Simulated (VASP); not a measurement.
# Co (P6_3/mmc) in VASP: further runs

Runs on Co. Level: PBE. Tasks: single point.

Everything below comes from runs of VASP 6.6.1. Logs are shortened: lines on timing, memory, paths and dates and some standing lists are left out, and cuts for length are marked.

**1. The cell of the first run**

Symmetry: P6_3/mmc, No. 194, hexagonal system. The conventional cell has a = 2.471 Å, b = 2.471 Å, c = 8.088 Å, α = 90.00°, β = 90.00°, γ = 120.00°. Co (site symmetry -6m2) has 12 Co at 2.47 Å within 3.3 Å. Co (site symmetry -3m) has 12 Co at 2.47 Å within 3.3 Å.

**2. Single point, PBE, collinear spin, ferromagnetic start**

INCAR

```
SYSTEM = Co
PREC = Accurate
ENCUT = 520
EDIFF = 1E-6
ISMEAR = -1
SIGMA = 0.05
LREAL = .FALSE.
LASPH = .TRUE.
NELM = 150
ALGO = Normal
ISIF = 2
LWAVE = .FALSE.
LCHARG = .TRUE.
ISPIN = 2
MAGMOM = 4 4 4 4
LORBIT = 11
NUPDOWN = 16.0
LMAXMIX = 4
GGA = PE
LELF = .TRUE.
LVHAR = .TRUE.
NBANDS = 30
```

KPOINTS

```
Automatic mesh
0
G
  10 10 3
  0 0 0
```

POSCAR

```
Co
1.0
    2.4705617809      0.0000000000      0.0000000000
   -1.2352808905      2.1395692639      0.0000000000
    0.0000000000      0.0000000000      8.0882338000
Co
4
Direct
    0.6666666667      0.3333333333      0.7500000000
    0.0000000000      0.0000000000      0.5000000000
    0.3333333333      0.6666666667      0.2500000000
    0.0000000000      0.0000000000      0.0000000000
```

Potentials or basis: VASP PAW PBE potentials, release 64 (Co).

On the command line:

```
> cat potpaw_PBE.64/Co/POTCAR > POTCAR
> mpirun -np 1 vasp_std > vasp.out
```

OUTCAR:

```text
SYSTEM = Co
   PREC = Accurate
   ENCUT = 520
   EDIFF = 1E-6
   ISMEAR = -1
   LREAL = .FALSE.
   LASPH = .TRUE.
   NELM = 150
   ISIF = 2
   ISPIN = 2
   LORBIT = 11
   NUPDOWN = 16.0
   GGA = PE

 ion  position               nearest neighbor table
   1  0.667  0.333  0.750-   2 2.47   4 2.47   2 2.47   4 2.47   2 2.47   4 2.47
   2  0.000  0.000  0.500-   1 2.47   3 2.47   1 2.47   3 2.47   1 2.47   3 2.47
   3  0.333  0.667  0.250-   2 2.47   4 2.47   2 2.47   4 2.47   2 2.47   4 2.47
   4  0.000  0.000  0.000-   1 2.47   3 2.47   1 2.47   3 2.47   1 2.47   3 2.47

  LATTYP: Found a hexagonal cell.
 ALAT       =     2.4705617809
 C/A-ratio  =     3.2738439745

  Lattice vectors:

 A1 = (   2.4705617809,   0.0000000000,   0.0000000000)
 A2 = (  -1.2352808905,   2.1395692639,   0.0000000000)
 A3 = (   0.0000000000,   0.0000000000,   8.0882338000)

Analysis of symmetry for initial positions (statically):
=====================================================================
 Subroutine PRICEL returns:
 Original cell was already a primitive cell.

 Routine SETGRP: Setting up the symmetry group for a
 hexagonal supercell.

 Subroutine GETGRP returns: Found 24 space group operations
 (whereof 12 operations were pure point group operations)
 out of a pool of 24 trial point group operations.

The static configuration has the point symmetry D_3d.
 The point group associated with its full space group is D_6h.

Analysis of symmetry for dynamics (positions and initial velocities):
=====================================================================
 Subroutine PRICEL returns:
 Original cell was already a primitive cell.

 Routine SETGRP: Setting up the symmetry group for a
 hexagonal supercell.

 Subroutine GETGRP returns: Found 24 space group operations
 (whereof 12 operations were pure point group operations)
 out of a pool of 24 trial point group operations.

The dynamic configuration has the point symmetry D_3d.
 The point group associated with its full space group is D_6h.

Analysis of structural, dynamic, and magnetic symmetry:
=====================================================================
 Subroutine PRICEL returns:
 Original cell was already a primitive cell.

 Routine SETGRP: Setting up the symmetry group for a
 hexagonal supercell.

 Subroutine GETGRP returns: Found 24 space group operations
 (whereof 12 operations were pure point group operations)
 out of a pool of 24 trial point group operations.

The overall configuration has the point symmetry D_3d.
 The point group associated with its full space group is D_6h.

 Subroutine INISYM returns: Found 24 space group operations
 (whereof 12 operations are pure point group operations),
 and found     1 'primitive' translations

----------------------------------------------------------------------------------------

                                     Primitive cell

  volume of cell :      42.7539

  direct lattice vectors                    reciprocal lattice vectors
     2.470561781  0.000000000  0.000000000     0.404766239  0.233691897  0.000000000
    -1.235280890  2.139569264  0.000000000     0.000000000  0.467383794  0.000000000
     0.000000000  0.000000000  8.088233800     0.000000000  0.000000000  0.123636386

  length of vectors
     2.470561781  2.470561781  8.088233800     0.467383794  0.467383794  0.123636386

  position of ions in fractional coordinates (direct lattice)
     0.666666667  0.333333333  0.750000000
     0.000000000  0.000000000  0.500000000
     0.333333333  0.666666667  0.250000000
     0.000000000  0.000000000  0.000000000

  ion indices of the primitive-cell ions
   primitive index   ion index
                 1           1
                 2           2
                 3           3
                 4           4

----------------------------------------------------------------------------------------

 KPOINTS: Automatic mesh

Automatic generation of k-mesh.
 Grid dimensions read from file:
 generate k-points for:   10   10    3

 Generating k-lattice:

  Cartesian coordinates                     Fractional coordinates (reciprocal lattice)
     0.040476624  0.023369190  0.000000000     0.100000000 -0.000000000  0.000000000
     0.000000000  0.046738379  0.000000000     0.000000000  0.100000000  0.000000000
     0.000000000  0.000000000  0.041212129     0.000000000  0.000000000  0.333333333

  Length of vectors
     0.046738379  0.046738379  0.041212129

  Shift w.r.t. Gamma in fractional coordinates (k-lattice)
     0.000000000  0.000000000  0.000000000

 Subroutine IBZKPT returns following result:
 ===========================================

 Found     28 irreducible k-points:

 Following reciprocal coordinates:
            Coordinates               Weight
  0.000000  0.000000  0.000000      1.000000
  0.100000  0.000000  0.000000      6.000000
  0.200000  0.000000  0.000000      6.000000
  0.300000  0.000000  0.000000      6.000000
  0.400000  0.000000  0.000000      6.000000
  0.500000  0.000000  0.000000      3.000000
[... 16 lines left out ...]
  0.300000  0.100000  0.333333     24.000000
  0.400000  0.100000  0.333333     24.000000
 [... further k-points ...]
   k-points           NKPTS =     28   k-points in BZ     NKDIM =     28   number of bands    NBANDS=     30
   number of dos      NEDOS =    301   number of ions     NIONS =      4
   total plane-waves  NPLWV =  19440
   dimension x,y,z NGX =    18 NGY =   18 NGZ =   60
   dimension x,y,z NGXF=    36 NGYF=   36 NGZF=  120
   ions per type =               4
   NGX,Y,Z   is equivalent  to a cutoff of  12.11, 12.11, 12.33 a.u.
   NGXF,Y,Z  is equivalent  to a cutoff of  24.22, 24.22, 24.66 a.u.
 SYSTEM =  Co
   PREC   = accura    normal or accurate (medium, high low for compatibility)
   ISTART =      0    job   : 0-new  1-cont  2-samecut
   ICHARG =      2    charge: 1-file 2-atom 10-const
   ISPIN  =      2    spin polarized calculation?
   LNONCOLLINEAR =      F non collinear calculations
   LSORBIT =      F    spin-orbit coupling
   LASPH  =      T    aspherical Exc in radial PAW
   ENCUT  =  520.0 eV  38.22 Ry    6.18 a.u.   4.59  4.59 15.04*2*pi/ulx,y,z
   NELM   =    150;   NELMIN=  2; NELMDL= -5     # of ELM steps
   EDIFF  = 0.1E-05   stopping-criterion for ELM
   LREAL  =      F    real-space projection
   EDIFFG = 0.1E-04   stopping-criterion for IOM
   NSW    =      0    number of steps for IOM
   IBRION =     -1    ionic relax: 0-MD 1-quasi-New 2-CG
   NFREE  =      0    steps in history (QN), initial steepest desc. (CG)
   ISIF   =      2    stress and relaxation
   ISYM   =      2    0-nonsym 1-usesym 2-fastsym
   POTIM  = 0.5000    time-step for ionic-motion
   TEBEG  =    0.0;   TEEND  =   0.0 temperature during run
   PSTRESS=    0.0 pullay stress
   NELECT =      36.0000    total number of electrons
   NUPDOWN=      16.0000    fix difference up-down
   EMIN   =  10.00;   EMAX   =-10.00  energy-range for DOS
   EFERMI =   0.00;   METHOD = LEGACY
   ISMEAR =    -1;   SIGMA  =   0.05  broadening in eV -4-tet -1-fermi 0-gaus
   EFERMI_NEDOS =   21; number of points for ismear=-14 and -15
   IALGO  =     38    algorithm
   IMIX   =      4    mixing-type and parameters
     AMIX     =   0.40;   BMIX     =  1.00
     AMIX_MAG =   1.60;   BMIX_MAG =  1.00
  volume/ion in A,a.u.               =      10.69        72.13
  Fermi-wavevector in a.u.,A,eV,Ry     =   1.545908  2.921343 32.515647  2.389833
  Thomas-Fermi vector in A             =   2.651220
   LORBIT       =     11    0 simple, 1 ext, 2 COOP (PROOUT), +10 PAW based schemes
   GGA     = PE    functional components
   LHFCALC =     F    Hartree Fock is set to
   AEXX    =    0.0000 exact exchange contribution
   IVDW    =     0    specifies the selected vdW correction
   LEPSILON=     F    determine dielectric tensor
   LRPA    =     F    only Hartree local field effects (RPA)
 spin polarized calculation
  energy-cutoff  :      520.00
  volume of cell :       42.75
 maximum number of plane-waves:      1172
   NGX =  9   NGY =  9   NGZ = 31

 number of electron      35.9999991 magnetization      15.9999996

 Free energy of the ion-electron system (eV)
  ---------------------------------------------------
  ext. energy  EPLUGINS =         0.00000000
  ---------------------------------------------------
  free energy    TOTEN  =        -3.62603887 eV

  energy without entropy =       -3.58561608  energy(sigma->0) =       -3.60582748

 E-fermi :   9.1783     XC(G=0): -13.5638

 val. band max:       19.3517788664   @ k =   0.2000   0.2000   0.3333
 cond. band min:       9.1955105626   @ k =   0.4000   0.2000   0.0000
 fundamental gap:    -10.1562683038
 Fermi energy:        19.3805822165

 spin component 1

 k-point     1 :       0.0000    0.0000    0.0000
  band No.  band energies     occupation
      1       0.6028      1.00000
      2       2.7345      1.00000
      3       2.7425      1.00000
      4       3.7062      1.00000
      5       5.6827      1.00000
      6       5.7071      1.00000
[... 781 lines left out ...]
     29      22.5424      0.00000
     30      23.2910      0.00000

 [... further k-points ...]

 spin component 2

 k-point     1 :       0.0000    0.0000    0.0000
  band No.  band energies     occupation
      1       2.5062      1.00000
      2       4.7308      1.00000
      3       4.7632      1.00000
      4       6.4353      1.00000
      5       8.6949      0.99994
      6       8.7277      0.99988
[... 781 lines left out ...]
     29      24.8051      0.00000
     30      25.4903      0.00000

 [... further k-points ...]
[... 5 lines left out ...]
  --------------------------------------------------------------------------------------
  -------------------------------------------------------------------------------------
  Total       30.2930374     30.2930374     31.9227464     -0.0000000      0.0000000      0.0000000
  in kB     1135.2137375   1135.2137375   1196.2861216     -0.0000000      0.0000000      0.0000000
  external PRESSURE =    1155.5711989 kB  Pullay stress =       0.0000000 kB

 VOLUME and BASIS-vectors are now :
 -----------------------------------------------------------------------------
  energy-cutoff  :      520.00
  volume of cell :       42.75
      direct lattice vectors                 reciprocal lattice vectors
     2.470561781  0.000000000  0.000000000     0.404766239  0.233691897  0.000000000
    -1.235280890  2.139569264  0.000000000     0.000000000  0.467383794  0.000000000
     0.000000000  0.000000000  8.088233800     0.000000000  0.000000000  0.123636386

 POSITION                                       TOTAL-FORCE (eV/Angst)
 -----------------------------------------------------------------------------------
      1.23528      0.71319      6.06618         0.000000      0.000000     -0.000000
      0.00000      0.00000      4.04412        -0.000000      0.000000      0.000000
     -0.00000      1.42638      2.02206         0.000000     -0.000000      0.000000
      0.00000      0.00000      0.00000        -0.000000      0.000000      0.000000
 -----------------------------------------------------------------------------------
    total drift:                                0.000000     -0.000000      0.000000

  FREE ENERGIE OF THE ION-ELECTRON SYSTEM (eV)
  ---------------------------------------------------
  free  energy   TOTEN  =        -3.6260388738 eV

  energy  without entropy=       -3.5856160809  energy(sigma->0) =       -3.60582748

 total charge

# of ion       s       p       d       tot
------------------------------------------
    1        0.616   0.805   6.796   8.217
    2        0.625   0.791   6.795   8.211
    3        0.616   0.805   6.796   8.217
    4        0.625   0.791   6.795   8.211
--------------------------------------------------
tot          2.482   3.191  27.183  32.856

 magnetization (x)

# of ion       s       p       d       tot
------------------------------------------
    1        0.177   0.454   3.123   3.754
    2        0.181   0.428   3.141   3.749
    3        0.177   0.454   3.123   3.754
    4        0.181   0.428   3.141   3.749
--------------------------------------------------
tot          0.715   1.763  12.529  15.007
```

Wall time 48 s (1 thread of AMD EPYC 9R45 (Zen 5), shared host); peak memory 0.16 GiB.

What came out:

```yaml
Free_energy: -3.6260 eV
Pressure: 115.6 GPa
Net_moment: 16.00 μB per cell
Site_moments: Co +3.75 μB
Valence_electrons_inside_the_program's_atomic_spheres: Co 8.22, 8.21
```

Caveat: the total moment is fixed, so each spin has its own Fermi level.

**3. Single point, PBE**

INCAR

```
ALGO     = Fast           # electronic algorithm
EDIFF    = 1E-6           # SCF threshold, eV
ENCUT    = 520            # plane-wave cutoff, eV
GGA      = PE             # functional
ISIF     = 2              # what is computed and relaxed
ISMEAR   = -1             # smearing method
LASPH    = T              # aspherical terms in the spheres
LCHARG   = T              # write CHGCAR
LELF     = T              # ELF
LREAL    = F              # projectors in reciprocal space
LVHAR    = T            
LWAVE    = F              # write WAVECAR
NBANDS   = 26             # bands
NELM     = 100            # most SCF steps
PREC     = Accurate       # precision mode
SIGMA    = 0.05           # smearing width, eV
```

KPOINTS

```
k-points
0
Gamma
  12 12 4
```

POSCAR is that of step 2.

Potentials or basis: VASP PAW PBE potentials, release 64 (Co).

On the command line:

```
> cat potpaw_PBE.64/Co/POTCAR > POTCAR
> mpirun -np 1 vasp_std > vasp.out
```

OUTCAR:

```text
EDIFF = 1E-6
   ENCUT = 520
   GGA = PE
   ISIF = 2
   ISMEAR = -1
   LASPH = T
   LREAL = F
   NELM = 100
   PREC = Accurate

 ion  position               nearest neighbor table
   1  0.667  0.333  0.750-   2 2.47   4 2.47   2 2.47   4 2.47   2 2.47   4 2.47
   2  0.000  0.000  0.500-   1 2.47   3 2.47   1 2.47   3 2.47   1 2.47   3 2.47
   3  0.333  0.667  0.250-   2 2.47   4 2.47   2 2.47   4 2.47   2 2.47   4 2.47
   4  0.000  0.000  0.000-   1 2.47   3 2.47   1 2.47   3 2.47   1 2.47   3 2.47

[... 891 lines left out ...]
     26      20.5838      0.00000

 [... further k-points ...]
[... 5 lines left out ...]
  --------------------------------------------------------------------------------------
  -------------------------------------------------------------------------------------
  Total       -2.2137200     -2.2137200     -2.6001501      0.0000000     -0.0000000      0.0000000
  in kB      -82.9578546    -82.9578546    -97.4390948      0.0000000     -0.0000000      0.0000000
  external PRESSURE =     -87.7849347 kB  Pullay stress =       0.0000000 kB

 VOLUME and BASIS-vectors are now :
 -----------------------------------------------------------------------------
  energy-cutoff  :      520.00
  volume of cell :       42.75
      direct lattice vectors                 reciprocal lattice vectors
     2.470561781  0.000000000  0.000000000     0.404766239  0.233691897  0.000000000
    -1.235280890  2.139569264  0.000000000     0.000000000  0.467383794  0.000000000
     0.000000000  0.000000000  8.088233800     0.000000000  0.000000000  0.123636386

 POSITION                                       TOTAL-FORCE (eV/Angst)
 -----------------------------------------------------------------------------------
      1.23528      0.71319      6.06618        -0.000000      0.000000     -0.000000
      0.00000      0.00000      4.04412         0.000000      0.000000      0.000000
     -0.00000      1.42638      2.02206         0.000000      0.000000      0.000000
      0.00000      0.00000      0.00000         0.000000      0.000000      0.000000
 -----------------------------------------------------------------------------------
    total drift:                                0.000000     -0.000000      0.000000

  FREE ENERGIE OF THE ION-ELECTRON SYSTEM (eV)
  ---------------------------------------------------
  free  energy   TOTEN  =       -27.3122962764 eV

  energy  without entropy=      -27.2319737110  energy(sigma->0) =      -27.27213499
```

Wall time 34 s (1 thread of Intel Xeon 6975P-C (Granite Rapids), shared host); peak memory 0.17 GiB.

Results:

```yaml
Free_energy: -27.3123 eV
Pressure: -8.8 GPa
Band_gap_on_the_k_mesh: zero (band 18 reaches 10.79 eV, above the bottom of band 19 at 9.67 eV)
```

Levels at points of the mesh, in eV from the Fermi level:
| k point | band 14 | band 15 | band 16 | band 17 | band 18 | band 19 | band 20 | band 21 | band 22 | band 23 |
| --- | --- | --- | --- | --- | --- | --- | --- | --- | --- | --- |
| (0.00, 0.00, 0.00) | -1.53 | -1.53 | -0.79 | -0.79 | -0.44 | -0.44 | -0.18 | -0.18 | -0.12 | 0.24 |
| (0.50, 0.00, 0.00) | 0.30 | 0.31 | 0.33 | 0.37 | 0.45 | 0.45 | 0.47 | 0.56 | 1.64 | 3.09 |
| (0.00, 0.00, 0.50) | -1.67 | -1.54 | -1.54 | -0.62 | -0.62 | -0.62 | -0.62 | 0.06 | 0.06 | 0.06 |
| (0.50, 0.00, 0.50) | -0.79 | -0.05 | -0.05 | 0.33 | 0.33 | 0.44 | 0.44 | 1.86 | 1.86 | 3.29 |

Caveat: the run has no spin polarisation. Spin polarisation is off, so any magnetic state and its effect on volume and gap are missing.
